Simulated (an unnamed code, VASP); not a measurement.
# ZrS2: VASP beside the unnamed code

```
CELL_PARAMETERS angstrom
1.81751 -3.14802 5.72275
1.81751 -3.14802 -5.72275
3.63502 6.29604 0.00000
ATOMIC_POSITIONS crystal
Zr 0.50000 0.50000 0.00000
Zr 0.00000 0.00000 0.00000
Zr 0.50000 0.50000 0.50000
Zr 0.00000 0.00000 0.50000
S 0.46096 0.20571 0.16667
S 0.96096 0.70571 0.16667
S 0.46096 0.20571 0.66667
S 0.96096 0.70571 0.66667
S 0.03904 0.29429 0.33333
S 0.53904 0.79429 0.33333
S 0.03904 0.29429 0.83333
S 0.53904 0.79429 0.83333
```

Alike in both runs: task single point; functional PBE; dispersion D3(BJ); k mesh 6 × 6 × 6; occupations gaussian, width 0.05 eV; no spin polarisation.

|  | VASP | unnamed code |
| --- | --- | --- |
| version | VASP 6.6.1 | unnamed code |
| potentials or method | VASP PAW PBE potentials, release 64 (Zr_sv, S), cutoff 500 eV | scalar-relativistic, plane waves, PAW |
| valence electrons in the cell | 96 | 96 |

```csv
,VASP,unnamed code,unnamed code less VASP
gap on the k mesh at the Fermi level (eV),0.67,0.66,-0.004
least direct gap on the mesh (eV),0.67,0.66,-0.004
pressure (GPa),-0.1,0.0,+0.03
```

Run times:

- unnamed code: 34 s of wall time on 2 threads of an AMD EPYC 7R43 (Zen 3), started by `dft run input.yaml --threads 2 --pin off --max-ram 5120MiB --backend cpu --events-out ev --progress --plain --runs-dir out`.

Each time is that of a single run on a shared host, so it is rough. A time includes anything else that the run computed. The unnamed code was a development build.
